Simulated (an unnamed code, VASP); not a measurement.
## One calculation of Zn, two programs

```
Zn
1.0
    -0.71621    1.67914    1.67914
     1.67914   -0.71621    1.67914
     1.67914    1.67914   -0.71621
Zn
1
Direct
  0.00000 0.00000 0.00000
```

Alike in both runs: task single point; functional PBE; k mesh 22 × 22 × 22; occupations gaussian, width 0.15 eV; no spin polarisation.

|  | VASP | unnamed code |
| --- | --- | --- |
| version | VASP 6.6.1 | unnamed code |
| potentials or method | VASP PAW PBE potentials, release 64 (Zn) | scalar-relativistic, plane waves, PAW |
| plane-wave cutoff (eV) | 520 | 520 |
| valence electrons in the cell | 12 | 12 |

|  | VASP | unnamed code | unnamed code less VASP |
| --- | --- | --- | --- |
| gap on the k mesh at the Fermi level (eV) | none | none | - |
| pressure (GPa) | 13.7 | 13.3 | -0.42 |
| traceless stress, the component that is largest in VASP (GPa) | 1.72 | 1.70 | -0.022 |

A gap of «none» marks a metal or a gap that the smearing closes. With one functional, cell and mesh, what is left measures potentials, basis and numerics.

Time and hardware:

|  | VASP | unnamed code |
| --- | --- | --- |
| wall time | not given | 13 s |
| run on | 1 core | 1 thread |
| processor | Intel Xeon Platinum 8259CL (Skylake/Cascade Lake) | Arm Neoverse V2 |
| launch command | `mpirun -np 1 vasp_std > vasp.out` | `dft run input.yaml --threads 1 --pin off --max-ram 2048MiB --backend cpu --events-out ev --progress --plain --runs-dir out` |

Each time is that of a single run on a host shared with other jobs, which can slow it. A time includes anything else that the run computed. The unnamed code was a development build. These times show the scale of the cost.
